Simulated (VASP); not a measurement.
Runs of VASP 6.6.1 on ZnS. The structure is that of space group F-43m (No. 216), or close to it. The cells are those of the table. 

```csv
task,cell,cutoff (eV),gap on the mesh (eV),pressure (GPa)
electric field gradients,"a = 3.787, b = 3.787, c = 3.748 Å, angles 60.3, 60.3, 59.3°, 2 atoms",400,2.11,0.8
electric field gradients,"a = 3.806, b = 3.806, c = 3.787 Å, angles 60.2, 60.2, 59.7°, 2 atoms",400,2.04,(c)
single point,"a = 3.806, b = 3.806, c = 3.787 Å, angles 60.2, 60.2, 59.7°, 2 atoms",500,2.04,-0.5
single point,"a = 3.863, b = 3.863, c = 3.901 Å, angles 59.7, 59.7, 60.7°, 2 atoms",500,1.75,-4.5
electric field gradients,"a = 3.768, b = 3.768, c = 3.825 Å, angles 59.5, 59.5, 61.0°, 2 atoms",400,(b),0.0
electric field gradients,"a = 3.844, b = 3.844, c = 3.863 Å, angles 59.8, 59.8, 60.3°, 2 atoms",400,1.86,(a)
electric field gradients,"a = 3.863, b = 3.863, c = 3.901 Å, angles 59.7, 59.7, 60.7°, 2 atoms",400,1.75,-4.8
```

Alike in all rows: level PBEsol; potentials or basis VASP PAW PBE potentials, release 64 (Zn, S); no spin polarisation; k mesh 8 × 8 × 8; smearing fermi-dirac 0.01 eV.

Fill in the values left out.

(a) -3.6; (b) 2.02; (c) -0.8.

Caveats: the PAW data sets were made with another functional, which shifts forces and pressure a little; the cell stands under tension (at least some runs).

Run times: 7 timed runs behind this (inputs of 2 atoms) needed 54 to 78 s of wall time each (median 61 s), on one MPI rank of Intel Xeon 8259CL. Launch command: `mpirun -np 1 vasp_std > vasp.out`. The hosts were shared, so the times are rough.
